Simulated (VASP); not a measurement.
# CuO in VASP: notebook, part 2 of 2

VASP 6.6.1. Earlier steps stand in the parts before.

## 4. Single point, r2SCAN+D4

This run uses another cell than the first one, of 10.63 Å³/atom.

The input, POSCAR:

```
CuO
1.0
    2.0367544704     -2.0333980524      0.1597410781
    2.0367544704      2.0333980524      0.1597410781
   -0.3942812953      0.0000000000      5.1039014995
Cu O
2 2
Direct
    0.5000000000      0.0000000000      0.5000000000
    0.0000000000      0.5000000000      0.0000000000
    0.5003520954      0.4996479046      0.7500000000
    0.4996479046      0.5003520954      0.2500000000
```

The input, INCAR.step1:

```
SYSTEM = CuO
  ALGO = Normal
  EDIFF = 1E-5
  ENCUT = 900
  GGA = PE
  GGA_COMPAT = .False.
  ISMEAR = -1
  LASPH = .True.
  LCHARG = .False.
  LREAL = .False.
  LWAVE = .True.
  NBANDS = 33
  NELM = 120
  PREC = Accurate
  SIGMA = 0.05
```

The input, INCAR.step2:

```
SYSTEM = CuO
  ALGO = Normal
  EDIFF = 1E-6
  ENCUT = 900
  GGA_COMPAT = .False.
  ISIF = 2
  ISMEAR = -1
  ISTART = 1
  IVDW = 13
  LASPH = .True.
  LCHARG = .False.
  LMIXTAU = .True.
  LREAL = .False.
  LWAVE = .False.
  METAGGA = R2SCAN
  NBANDS = 33
  NELM = 120
  PREC = Accurate
  SIGMA = 0.05
  VDW_A1 = 0.51559235
  VDW_A2 = 5.77342911
  VDW_S6 = 1.0
  VDW_S8 = 0.6018749
```

The input, KPOINTS:

```
k-points
0
Gamma
  10 10 5
  0 0 0
```

Potentials or basis: VASP PAW PBE potentials, release 64 (Cu_sv_GW, O).

On the command line:

```
cat potpaw_PBE.64/Cu_sv_GW/POTCAR potpaw_PBE.64/O/POTCAR > POTCAR
cp INCAR.step1 INCAR
mpirun -np 1 vasp_std > vasp.out
cp INCAR.step2 INCAR
mpirun -np 1 vasp_std > vasp.out
```

OUTCAR:

```text
SYSTEM = CuO
   EDIFF = 1E-6
   ENCUT = 900
   ISIF = 2
   ISMEAR = -1
   ISTART = 1
   IVDW = 13
   LASPH = .True.
   LREAL = .False.
   METAGGA = R2SCAN
   NELM = 120
   PREC = Accurate

 ion  position               nearest neighbor table
   1  0.500  0.000  0.500-   4 1.93   3 1.93   4 1.93   3 1.93
   2  0.000  0.500  0.000-   3 1.93   4 1.93   4 1.93   3 1.93
   3  0.500  0.500  0.750-   1 1.93   2 1.93   2 1.93   1 1.93
   4  0.500  0.500  0.250-   2 1.93   1 1.93   2 1.93   1 1.93

  LATTYP: Found a base centered monoclinic cell.
 ALAT       =     4.0860181031
 B/A-ratio  =     0.9952956649
 C/A-ratio  =     1.2528354063
 COS(beta)  =    -0.0011711692

  Lattice vectors:

 A1 = (  -2.0367544704,   2.0333980524,  -0.1597410781)
 A2 = (  -2.0367544704,  -2.0333980524,  -0.1597410781)
 A3 = (  -0.3942812953,   0.0000000000,   5.1039014995)

Analysis of symmetry for initial positions (statically):
=====================================================================
 Subroutine PRICEL returns:
 Original cell was already a primitive cell.

 Routine SETGRP: Setting up the symmetry group for a
 base centered monoclinic supercell.

[... 174 lines left out ...]
 cond. band min:       5.2484217755   @ k =   0.5000   0.5000   0.4000
 fundamental gap:      0.0052995645
 Fermi energy:         5.2462677760

 k-point     1 :       0.0000    0.0000    0.0000
  band No.  band energies     occupation
      1    -111.5522      2.00000
      2    -111.5518      2.00000
      3     -67.4895      2.00000
      4     -67.4895      2.00000
      5     -67.4624      2.00000
      6     -67.4556      2.00000
[... 853 lines left out ...]
     32      18.1427      0.00000
     33      19.5927      0.00000

 [... further k-points ...]

------------------------ aborting loop because EDIFF is reached ----------------------------------------

  DFT-D4 for vdW energy calculation

  Edisp (eV):   -0.45845

  FORCE on cell =-STRESS in cart. coord.  units (eV):
  Direction    XX          YY          ZZ          XY          YZ          ZX
  --------------------------------------------------------------------------------------
  -------------------------------------------------------------------------------------
  Total      -0.06089    -0.04922    -0.04113     0.00000     0.00000    -0.00294
  in kB      -2.29387    -1.85401    -1.54934     0.00000     0.00000    -0.11084
  external pressure =       -1.90 kB  Pullay stress =        0.00 kB

 VOLUME and BASIS-vectors are now :
 -----------------------------------------------------------------------------
  energy-cutoff  :      900.00
  volume of cell :       42.53
      direct lattice vectors                 reciprocal lattice vectors
     2.036754470 -2.033398052  0.159741078     0.244010206 -0.245893813  0.018850023
     2.036754470  2.033398052  0.159741078     0.244010206  0.245893813  0.018850023
    -0.394281295  0.000000000  5.103901500    -0.015273983  0.000000000  0.194748616

 POSITION                                       TOTAL-FORCE (eV/Angst)
 -----------------------------------------------------------------------------------
      0.82124     -1.01670      2.63182        -0.000000      0.000000     -0.000000
      1.01838      1.01670      0.07987        -0.000000      0.000000     -0.000000
      1.74104     -0.00143      3.98767        -0.000000      0.000182     -0.000000
      1.93818      0.00143      1.43572         0.000000     -0.000182      0.000000
 -----------------------------------------------------------------------------------
    total drift:                               -0.000000      0.000000      0.000000

  FREE ENERGIE OF THE ION-ELECTRON SYSTEM (eV)
  ---------------------------------------------------
  free  energy   TOTEN  =       -37.1966248579 eV

  energy  without entropy=      -37.1757389047  energy(sigma->0) =      -37.18618188
```

OUTCAR.step1:

```text
SYSTEM = CuO
   EDIFF = 1E-5
   ENCUT = 900
   GGA = PE
   ISMEAR = -1
   LASPH = .True.
   LREAL = .False.
   NELM = 120
[... 1094 lines left out ...]
      1.01838      1.01670      0.07987         0.000000     -0.000000     -0.000000
      1.74104     -0.00143      3.98767        -0.000000      0.000026      0.000000
      1.93818      0.00143      1.43572         0.000000     -0.000026      0.000000
 -----------------------------------------------------------------------------------
    total drift:                               -0.000000     -0.000000      0.000000

  FREE ENERGIE OF THE ION-ELECTRON SYSTEM (eV)
  ---------------------------------------------------
  free  energy   TOTEN  =       -19.8589482586 eV

  energy  without entropy=      -19.8380281474  energy(sigma->0) =      -19.84848820
```

Run time: 19 min. Hardware: 1 thread of Intel Xeon Platinum 8488C (Sapphire Rapids), shared host; peak memory 0.53 GiB.

Results:

| Property | Result |
| --- | --- |
| Free energy | -37.1966 eV |
| Pressure | -0.2 GPa |
| Band gap on the k mesh | zero (bands 25 and 26 overlap by 0.95 eV) |
| Dispersion energy per atom | -0.115 eV |

Caveat: the PAW data sets were made with another functional, which shifts forces and pressure a little; semilocal functionals often make such compounds metallic where correlation or magnetic order opens a gap, which also shifts bond lengths. With open d or f shells a metallic result of r2SCAN can be an artefact of self-interaction; +U or a hybrid may open a gap.

## 5. Single point, LDA

This run uses another cell than the first one, of 10.27 Å³/atom.

The input, INCAR:

```
PREC = Accurate
ENCUT = 820
EDIFF = 1E-6
ISMEAR = 0
SIGMA = 0.1
LREAL = False
LASPH = True
NELM = 120
ALGO = Normal
ISIF = 2
LWAVE = False
LCHARG = False
NBANDS = 33
GGA_COMPAT = False
```

The input, KPOINTS:

```
Automatic mesh
0
Gamma
  10 10 5
```

The input, POSCAR:

```
CuO
1.0
    2.0166141570     -2.0133314620      0.1569174395
    2.0166141570      2.0133314620      0.1569174395
   -0.3930693374      0.0000000000      5.0262027757
Cu O
2 2
Direct
    0.5000000000      0.0000000000      0.5000000000
    0.0000000000      0.5000000000      0.0000000000
    0.4999132923      0.5000867077      0.7500000000
    0.5000867077      0.4999132923      0.2500000000
```

Potentials or basis: VASP PAW LDA potentials, release 64 (Cu_sv_GW, O).

On the command line:

```
cat potpaw_LDA.64/Cu_sv_GW/POTCAR potpaw_LDA.64/O/POTCAR > POTCAR
mpirun -np 1 vasp_std > vasp.out
```

Wall time 2.6 min (1 thread of Intel Xeon 6975P-C (Granite Rapids), shared host); peak memory 0.44 GiB.

Results (log left out):

| Item | Value |
| --- | --- |
| Free energy | -23.6650 eV |
| Pressure | -0.1 GPa |
| Band gap on the k mesh | zero (bands 25 and 26 overlap by 1.01 eV) |

Stress tensor (GPa, compression positive):
```
-0.26  0.00 -0.03
 0.00 -0.20  0.00
-0.03  0.00  0.18
```

Levels at points of the mesh, in eV from the Fermi level:
| k point | band 21 | band 22 | band 23 | band 24 | band 25 | band 26 | band 27 | band 28 | band 29 | band 30 |
| --- | --- | --- | --- | --- | --- | --- | --- | --- | --- | --- |
| (0.00, 0.00, 0.00) | -2.64 | -2.61 | -2.50 | -2.09 | 0.73 | 0.75 | 1.63 | 6.10 | 7.55 | 13.44 |
| (0.50, 0.00, 0.00) | -2.44 | -2.07 | -1.71 | -1.63 | 0.26 | 0.49 | 3.36 | 6.06 | 6.76 | 11.11 |
| (0.50, 0.50, 0.00) | -2.54 | -2.54 | -1.64 | -1.27 | -1.26 | 1.24 | 1.70 | 7.07 | 10.06 | 10.16 |

Caveat: semilocal functionals often make such compounds metallic where correlation or magnetic order opens a gap, which also shifts bond lengths. With open d or f shells a metallic result of LDA can be an artefact of self-interaction; +U or a hybrid may open a gap.

## 6. Summary

| level | potentials or basis | cell | cutoff (eV) | smearing | gap on the mesh (eV) | pressure (GPa) |
| --- | --- | --- | --- | --- | --- | --- |
| revPBE+D3(BJ) | VASP PAW PBE potentials, release 64 (Cu_sv_GW, O_h) | a = 2.901, b = 2.901, c = 5.168 Å, angles 90.0, 90.0, 89.6°, 4 atoms, atomic positions A | 1340 | fermi-dirac 0.05 eV | none | -0.2 |
| r2SCAN | VASP PAW PBE potentials, release 64 (Cu_sv_GW, O) | a = 2.894, b = 2.894, c = 5.124 Å, angles 90.0, 90.0, 89.8°, 4 atoms, atomic positions B | 900 | fermi-dirac 0.05 eV | none | -0.2 |
| r2SCAN+D4 | VASP PAW PBE potentials, release 64 (Cu_sv_GW, O) | a = 2.882, b = 2.882, c = 5.119 Å, angles 90.0, 90.0, 89.7°, 4 atoms, atomic positions C | 900 | fermi-dirac 0.05 eV | none | -0.2 |
| LDA | VASP PAW LDA potentials, release 64 (Cu_sv_GW, O) | a = 2.854, b = 2.854, c = 5.042 Å, angles 90.0, 90.0, 89.7°, 4 atoms, atomic positions B | 820 | gaussian 0.1 eV | none | -0.1 |

Alike in all rows: task single point; no spin polarisation; k mesh 10 × 10 × 5.

Caveats: semilocal functionals often make such compounds metallic where correlation or magnetic order opens a gap, which also shifts bond lengths; the PAW data sets were made with another functional, which shifts forces and pressure a little (at least some runs).

Total energies depend on the potentials used, so only differences within one code and one set of settings carry meaning.

The gap in the log of VASP goes by the Fermi energy; the results here count the filled bands.